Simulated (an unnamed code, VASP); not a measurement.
# One calculation of ZnF2, two programs

Contents of INCAR:

```
PREC = Accurate
ENCUT = 600
EDIFF = 1E-7
ISMEAR = 0
SIGMA = 0.05
LREAL = F
LASPH = T
NELM = 120
ALGO = Normal
ISIF = 3
LWAVE = F
LCHARG = F
GGA = PS
IBRION = 2
NSW = 100
EDIFFG = -0.01
GGA_COMPAT = F
NELMIN = 4
```

Contents of KPOINTS:

```
Automatic mesh
0
Gamma
  6 6 8
```

Contents of POSCAR:

```
ZnF2
1.0
    4.7172008241      0.0000000000      0.0000000000
    0.0000000000      4.7172008241      0.0000000000
    0.0000000000      0.0000000000      3.1285986221
Zn F
2 4
Direct
   -0.0164218187      0.0315639298      0.0347649172
    0.4835781813      0.5315639298      0.5347649172
    0.3120445000      0.2880516257     -0.0173824586
    0.2043773188      0.7880516257      0.4826175414
    0.7043773188      0.6803844445     -0.0173824586
    0.8120445000      0.1803844445      0.4826175414
```

Input for the unnamed code:

```yaml
crystal:
  lattice:
    - [4.7172008241, 0.0, 0.0]
    - [0.0, 4.7172008241, 0.0]
    - [0.0, 0.0, 3.1285986221]
  atoms:
    - { symbol: Zn, position: [-0.0164218187, 0.0315639298, 0.0347649172] }
    - { symbol: Zn, position: [0.4835781813, 0.5315639298, 0.5347649172] }
    - { symbol: F, position: [0.3120445, 0.2880516257, -0.0173824586] }
    - { symbol: F, position: [0.2043773188, 0.7880516257, 0.4826175414] }
    - { symbol: F, position: [0.7043773188, 0.6803844445, -0.0173824586] }
    - { symbol: F, position: [0.8120445, 0.1803844445, 0.4826175414] }
basis:
  ecutwfc: 420
kpoints:
  mp_grid: { grid: [6, 6, 8] }
hamiltonian:
  xc: pbesol
scf:
  occupations: { method: gaussian, width: 0.05 }
output:
  forces: true
  stress: true
  eigenvalues: true
relax:
  adjacent_minimum: "off"
  f_tol: 0.01
  max_steps: 80
  cell: { stress_tol: 0.1 }
```

Change from the starting cell: all Zn atoms moved 0.3 Å in one direction; relaxed back.

Alike in both runs: task relaxation of cell and atoms; functional PBEsol; k mesh 6 × 6 × 8; occupations gaussian, width 0.05 eV; no spin polarisation.

|  | VASP | unnamed code |
| --- | --- | --- |
| version | VASP 6.6.1 | unnamed code |
| potentials or method | VASP PAW PBE potentials, release 64 (Zn, F) | scalar-relativistic, plane waves, PAW |
| plane-wave cutoff (eV) | 600 | 420 |
| valence electrons in the cell | 52 | 52 |

The unnamed code gave:

```
gap on the k mesh at the Fermi level, each at its own relaxed structure (eV)  : 3.45
relaxed volume (Å³/atom)                                                      : 11.60
relaxed length of the cell vector where the two differ most in proportion (Å) : 3.129
```

Problem. Estimate VASP's values.

Solution. gap on the k mesh at the Fermi level, each at its own relaxed structure (eV): 3.35; relaxed volume (Å³/atom): 11.65; relaxed length of the cell vector where the two differ most in proportion (Å): 3.138.

VASP's potentials were made for PBE, not for PBEsol.

Run times:

|  | unnamed code | VASP |
| --- | --- | --- |
| wall time | 177 s | not given |
| run on | 1 thread | 1 core |
| processor | Arm Neoverse V2 | Intel Xeon 6975P-C (Granite Rapids) |
| launch command | `dft run input.yaml --threads 1 --pin off --max-ram 2560MiB --backend cpu --events-out ev --progress --plain --runs-dir out` | `mpirun -np 1 vasp_std > vasp.out` |

Each time is that of a single run on a host shared with other jobs, which can slow it. The unnamed code's time covers its whole relaxation, of 6 steps. The unnamed code was a development build. These times show the scale of the cost.
